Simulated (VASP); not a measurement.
# SiO2 in VASP: notebook, part 2 of 2

VASP 6.6.1. The steps go on from the part before.

### Step 4. Relaxation of cell and atoms, LDA

The input, INCAR:

```
SYSTEM = SiO2
PREC = Accurate
ENCUT = 600
EDIFF = 1E-6
ISMEAR = -1
SIGMA = 0.05
LREAL = .FALSE.
LASPH = .TRUE.
NELM = 80
ALGO = Normal
ISIF = 3
LWAVE = .FALSE.
LCHARG = .FALSE.
IBRION = 2
NSW = 80
EDIFFG = -0.005
```

The input, KPOINTS:

```
Automatic mesh
0
G
  6 6 6
  0 0 0
```

The input, POSCAR:

```
SiO2
1.0
    0.0000000000      4.7162571100      7.3627753715
    2.3595806657      0.0000000000      7.3627753715
    2.3595806657      4.7162571100      0.0000000000
Si O
4 8
Direct
    0.9367689200      0.9367689200      0.5632310800
    0.6867689200      0.6867689200      0.3132310800
    0.3132310800      0.3132310800      0.6867689200
    0.5632310800      0.5632310800      0.9367689200
    0.0634396000      0.4365604000      0.0634396000
    0.4365604000      0.0634396000      0.4365604000
    0.8134396000      0.1865604000      0.8134396000
    0.1865604000      0.8134396000      0.1865604000
    0.1250000000      0.6250000000      0.6250000000
    0.6250000000      0.6250000000      0.6250000000
    0.6250000000      0.6250000000      0.1250000000
    0.6250000000      0.1250000000      0.6250000000
```

Potentials or basis: VASP PAW LDA potentials, release 64 (Si, O).

Run with:

```
cat potpaw_LDA.64/Si/POTCAR potpaw_LDA.64/O/POTCAR > POTCAR
mpirun -np 1 vasp_std > vasp.out
```

OUTCAR:

```text
SYSTEM = SiO2
   PREC = Accurate
   ENCUT = 600
   EDIFF = 1E-6
   ISMEAR = -1
   LREAL = .FALSE.
   LASPH = .TRUE.
   NELM = 80
   ISIF = 3
   IBRION = 2
   NSW = 80
   EDIFFG = -0.005

 ion  position               nearest neighbor table
   1  0.937  0.937  0.563-   9 1.60  12 1.60   7 1.62   8 1.62   4 3.01   4 3.01
   2  0.687  0.687  0.313-  10 1.60  11 1.60   5 1.62   6 1.62   3 3.01   3 3.01
   3  0.313  0.313  0.687-   9 1.60  12 1.60   5 1.62   6 1.62   2 3.01   2 3.01
   4  0.563  0.563  0.937-  10 1.60  11 1.60   7 1.62   8 1.62   1 3.01   1 3.01
   5  0.063  0.437  0.063-   3 1.62   2 1.62
   6  0.437  0.063  0.437-   3 1.62   2 1.62
   7  0.813  0.187  0.813-   1 1.62   4 1.62
   8  0.187  0.813  0.187-   1 1.62   4 1.62
   9  0.125  0.625  0.625-   1 1.60   3 1.60
  10  0.625  0.625  0.625-   2 1.60   4 1.60
  11  0.625  0.625  0.125-   2 1.60   4 1.60
  12  0.625  0.125  0.625-   1 1.60   3 1.60

  LATTYP: Found a face centered orthorhombic cell.
 ALAT       =     4.7191613314
 B/A-ratio  =     1.9987691790
 C/A-ratio  =     3.1203745134

  Lattice vectors:

 A1 = (   0.0000000000,   4.7162571100,   7.3627753715)
 A2 = (   2.3595806657,   0.0000000000,   7.3627753715)
 A3 = (   2.3595806657,   4.7162571100,   0.0000000000)

Analysis of symmetry for initial positions (statically):
=====================================================================
 Subroutine PRICEL returns:
 Original cell was already a primitive cell.
[... 330 lines left out ...]

--------------------------------------- Ionic step        8  -------------------------------------------

 number of electron      63.9999996 magnetization

------------------------ aborting loop because EDIFF is reached ----------------------------------------
[... 87 lines left out ...]
--------------------------------------- Ionic step       10  -------------------------------------------

 number of electron      63.9999996 magnetization

 Free energy of the ion-electron system (eV)
  ---------------------------------------------------
  ext. energy  EPLUGINS =         0.00000000
  ---------------------------------------------------
  free energy    TOTEN  =      -103.73240887 eV

  energy without entropy =     -103.73240887  energy(sigma->0) =     -103.73240887

 E-fermi :   1.3557     XC(G=0):  -9.3473

 val. band max:        0.2877030747   @ k =   0.0000   0.0000   0.0000
 cond. band min:       5.8793885764   @ k =   0.0000   0.0000   0.0000
 fundamental gap:      5.5916855017
 Fermi energy:         1.3557275201

 k-point     1 :       0.0000    0.0000    0.0000
  band No.  band energies     occupation
      1     -18.9321      2.00000
      2     -17.9632      2.00000
      3     -17.9628      2.00000
      4     -16.8204      2.00000
      5     -16.7739      2.00000
      6     -16.6796      2.00000
[... 997 lines left out ...]
     38       9.9547      0.00000
     39      10.0018      0.00000

 [... further k-points ...]

------------------------ aborting loop because EDIFF is reached ----------------------------------------

  FORCE on cell =-STRESS in cart. coord.  units (eV):
  Direction    XX          YY          ZZ          XY          YZ          ZX
  --------------------------------------------------------------------------------------
  -------------------------------------------------------------------------------------
  Total       -0.0027250     -0.0485774      0.0592991      0.0000000      0.0000000      0.0000000
  in kB       -0.0269172     -0.4798470      0.5857555      0.0000000      0.0000000      0.0000000
  external PRESSURE =       0.0263304 kB  Pullay stress =       0.0000000 kB
[... 27 lines left out ...]
  FREE ENERGIE OF THE ION-ELECTRON SYSTEM (eV)
  ---------------------------------------------------
  free  energy   TOTEN  =      -103.7324088688 eV

  energy  without entropy=     -103.7324088688  energy(sigma->0) =     -103.73240887

 reached required accuracy - stopping structural energy minimisation
```

OSZICAR:

```text
N       E                     dE             d eps       ncg     rms          rms(c)
DAV:   1     0.444520446167E+03    0.44452E+03   -0.36192E+04  3596   0.168E+03
DAV:   2    -0.840843694018E+02   -0.52860E+03   -0.51598E+03  4641   0.355E+02
DAV:   3    -0.116781666448E+03   -0.32697E+02   -0.32583E+02  4225   0.982E+01
DAV:   4    -0.117270421041E+03   -0.48875E+00   -0.48786E+00  4272   0.129E+01
[... 64 lines left out ...]
DAV:   2    -0.103732400296E+03    0.23479E-06   -0.52764E-06  3857   0.130E-02
   9 F= -.10373240E+03 E0= -.10373240E+03  d E =-.697607E-03
       N       E                     dE             d eps       ncg     rms          rms(c)
DAV:   1    -0.103732412433E+03   -0.11902E-04   -0.44977E-04  3700   0.131E-01    0.145E-02
DAV:   2    -0.103732409339E+03    0.30940E-05   -0.14423E-05  4232   0.214E-02    0.511E-03
DAV:   3    -0.103732408869E+03    0.47009E-06   -0.78590E-07  2501   0.534E-03
  10 F= -.10373241E+03 E0= -.10373241E+03  d E =-.857253E-05
```

It took 60 min on 1 thread of Oxide Virtual Turin-like, shared host; peak memory 0.47 GiB.

What came out:

```
Free energy                           : -103.7324 eV
Relaxed volume                        : 13.52 Å³/atom
Relaxed cell                          : a = 8.719 Å, b = 7.711 Å, c = 5.255 Å, α = 82.17°, β = 61.17°, γ = 36.66°
Space group after relaxing (to 0.1 Å) : Fddd (No. 70)
Energy gained by relaxing             : 0.6 meV/atom
Ionic steps                           : 10
Pressure after relaxing               : 0.0 GPa
Largest force after relaxing          : 0.004 eV/Å
Band gap on the k mesh                : 5.59 eV
```

Forces in eV/Å, atoms in the order of the input:
```
Si   0.000  0.000  0.004
Si   0.000  0.000  0.004
Si   0.000  0.000 -0.004
Si   0.000  0.000 -0.004
O    0.000 -0.001  0.000
O    0.000  0.001  0.000
O    0.000 -0.001  0.000
O    0.000  0.001  0.000
O    0.000  0.000  0.000
O    0.000  0.000  0.000
O    0.000  0.000  0.000
O    0.000  0.000  0.000
```

Step by step:
```tsv
step	energy change (eV)	largest force (eV/Å)	pressure (GPa)	volume (Å³)
1	0.0000	0.0434	-1.41	163.87
2	0.0052	0.2375	1.93	161.05
3	-0.0054	0.0716	-0.03	162.69
4	-0.0061	0.0523	0.00	162.51
5	-0.0062	0.0928	0.03	162.41
6	-0.0065	0.0698	0.02	162.35
7	-0.0069	0.0040	0.01	162.17
8	-0.0069	0.0054	0.01	162.18
9	-0.0069	0.0072	0.02	162.18
10	-0.0069	0.0040	0.00	162.20
```

Final structure:
```
Si O
1.0
     0.00000    4.70001    7.34432
     2.34943    0.00000    7.34432
     2.34943    4.70001    0.00000
Si O
4 8
Direct
  0.93689 0.93689 0.56311
  0.68689 0.68689 0.31311
  0.31311 0.31311 0.68689
  0.56311 0.56311 0.93689
  0.06438 0.43562 0.06438
  0.43562 0.06438 0.43562
  0.81438 0.18562 0.81438
  0.18562 0.81438 0.18562
  0.12500 0.62500 0.62500
  0.62500 0.62500 0.62500
  0.62500 0.62500 0.12500
  0.62500 0.12500 0.62500
```

Levels at points of the mesh, in eV from the valence-band top:
| k point | band 30 | band 31 | band 32 | band 33 | band 34 | band 35 |
| --- | --- | --- | --- | --- | --- | --- |
| (0.00, 0.00, 0.00) | -0.43 | -0.02 | 0.00 | 5.59 | 8.11 | 8.11 |
| (0.50, 0.00, 0.00) | -0.57 | -0.31 | -0.25 | 8.03 | 8.59 | 8.88 |
| (0.50, 0.50, 0.00) | -0.63 | -0.16 | -0.16 | 6.74 | 6.74 | 8.57 |
| (0.50, 0.00, 0.50) | -0.89 | -0.27 | -0.27 | 7.77 | 7.77 | 9.29 |
| (0.00, 0.50, 0.50) | -0.91 | -0.12 | -0.12 | 8.10 | 8.10 | 8.84 |

### Step 5. Summary

| task | level | potentials or basis | cell | k mesh | cutoff (eV) | gap on the mesh (eV) | pressure (GPa) | largest force (eV/Å) |
| --- | --- | --- | --- | --- | --- | --- | --- | --- |
| single point | PBE | VASP PAW PBE potentials, release 64 (Si, O) | as given, atomic positions A | 7 × 7 × 7 | 520 | 5.78 | 5.1 | 0.37 |
| single point | PBE | VASP PAW PBE potentials, release 64 (Si, O) | as given, atomic positions B | 7 × 7 × 7 | 520 | 5.58 | 5.6 | 3.23 |
| relaxation of cell and atoms | LDA | VASP PAW LDA potentials, release 64 (Si, O) | relaxed, atomic positions A | 6 × 6 × 6 | 600 | 5.59 | 0.0 | - |

Alike in all rows: no spin polarisation; smearing fermi-dirac 0.05 eV.

Caveats: the cell stands under pressure (at least some runs); forces of over 1 eV/Å act on the atoms, so gaps and moduli don't describe the material at rest (at least some runs).

Absolute energies hang on the potentials; compare differences alone.
